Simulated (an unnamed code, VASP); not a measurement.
# NbAs in VASP and in the unnamed code

INCAR

```
SYSTEM = NbAs
ALGO = Normal
EDIFF = 1E-6
ENCUT = 520
GGA = CA
ISIF = 2
ISMEAR = -1
LASPH = .True.
LCHARG = .False.
LDAU = .True.
LDAUJ = 0 0
LDAUL = 2 -1
LDAUPRINT = 1
LDAUTYPE = 2
LDAUU = 4 0
LMAXMIX = 4
LREAL = .False.
LWAVE = .False.
NBANDS = 26
NELM = 150
PREC = Accurate
SIGMA = 0.05
```

Contents of KPOINTS:

```
k-points
0
Gamma
  11 11 11
  0 0 0
```

The input POSCAR:

```
NbAs
1.0
   -1.7258500000      1.7258500000      5.8400000000
    1.7258500000     -1.7258500000      5.8400000000
    1.7258500000      1.7258500000     -5.8400000000
Nb As
2 2
Direct
    0.5000000000      0.0000000000      0.5000000000
    0.7500000000      0.7500000000      0.0000000000
    0.9160000000      0.4160000000      0.5000000000
    0.1660000000      0.1660000000      0.0000000000
```

input.yaml

```yaml
crystal:
  lattice:
    - [-1.72585, 1.72585, 5.84]
    - [1.72585, -1.72585, 5.84]
    - [1.72585, 1.72585, -5.84]
  atoms:
    - { symbol: Nb, position: [0.5, 0.0, 0.5] }
    - { symbol: Nb, position: [0.75, 0.75, 0.0] }
    - { symbol: As, position: [0.916, 0.416, 0.5] }
    - { symbol: As, position: [0.166, 0.166, 0.0] }
hamiltonian:
  xc: lda
  pseudopotentials: { kind: paw }
  hubbard: { sites: [{ species: Nb, l: d, u_eff: 4.0 }] }
kpoints:
  mp_grid: { grid: [11, 11, 11] }
scf:
  occupations: { method: fermi_dirac, width: 0.05 }
  n_extra_bands: 10
output:
  forces: true
  stress: true
  eigenvalues: true
  dos: { projected: true, de: 0.05, nscf_kmesh: { grid: [17, 17, 17] } }
```

Alike in both runs: functional LDA; k mesh 11 × 11 × 11; occupations fermi-dirac, width 0.05 eV; no spin polarisation; Hubbard terms Nb d U = 4.0 eV.

|  | VASP | unnamed code |
| --- | --- | --- |
| version | VASP 6.6.1 | unnamed code |
| potentials or method | VASP PAW LDA potentials, release 64 (Nb_sv, As) | unnamed-code PAW |
| plane-wave cutoff (eV) | 520 | 420 |
| valence electrons in the cell | 36 | 56 |
| task | single point | projected density of states |

```csv
,VASP,unnamed code,unnamed code less VASP
gap on the k mesh at the Fermi level (eV),none,none,-
pressure (GPa),-0.2,-4.1,-3.91
"traceless stress, the component that is largest in VASP (GPa)",0.76,1.26,+0.504
rms of the force components (eV/Å),0.167,0.149,-0.0184
```

LDA's correlation is that of Perdew and Zunger in VASP and of Perdew and Wang (1992) in the unnamed code. The programs project onto different local orbitals, so the same U acts differently, and such runs can settle in different states. Atom by atom the forces differ by 0.018 eV/Å (rms over components). A gap of «none» marks a metal or a gap that the smearing closes. VASP's potentials hold 36 valence electrons a cell and the unnamed code's 56, so a difference there can come from the potentials and not from the codes.

How long it took:

|  | VASP | unnamed code |
| --- | --- | --- |
| wall time | not given | 77 s |
| run on | 1 core | 2 threads |
| processor | Intel Xeon 6975P-C (Granite Rapids) | Arm Neoverse V1 |
| launch command | `mpirun -np 1 vasp_std > vasp.out` | `dft run input.yaml --threads 2 --pin off --max-ram 5632MiB --backend cpu --events-out ev --progress --plain --runs-dir out` |

Each time is that of a single run on a host shared with other jobs, which can slow it. A time includes anything else that the run computed. The unnamed code was a development build. These times show the scale of the cost.
